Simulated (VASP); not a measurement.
Runs of VASP 6.6.1 on AlRu (rocksalt type). The structure is that of space group Fm-3m (No. 225), or close to it. The cells are those of the table. 

```csv
cell,gap on the mesh (eV),pressure (GPa)
"a = 3.346 Å, angles 60.0°, 2 atoms",none,(a)
"a = 3.491 Å, angles 60.0°, 2 atoms",none,0.1
"a = 2.860 Å, angles 60.0°, 2 atoms",none,326.2
"a = 3.420 Å, angles 60.0°, 2 atoms",none,11.1
```

Alike in all rows: task single point; level r2SCAN; potentials or basis VASP PAW PBE potentials, release 64 (Ru_pv, Al); no spin polarisation; k mesh 13 × 13 × 13; cutoff (eV) 550; smearing fermi-dirac 0.05 eV.

Estimate the missing entries.

(a) 26.3.

Caveats: the PAW data sets were made with another functional, which shifts forces and pressure a little; the cell stands under pressure (at least some runs); an empty level that is flat over the whole mesh can mark a ghost state of the potentials, or a narrow d or f band (at least some runs).

A k mesh can miss the band edges, and the runs leave out spin-orbit coupling on Ru.

A gap of «none» marks levels without a gap at the run's occupations.

Cost: 4 timed runs behind this (r2SCAN single point; inputs of 2 atoms) needed 53 s to 3.2 min of wall time each, on one MPI rank of Intel Xeon (Emerald Rapids) or Intel Xeon 8481C. Launch command: `mpirun -np 1 vasp_std > vasp.out`. The machines were shared, so the times are rough.
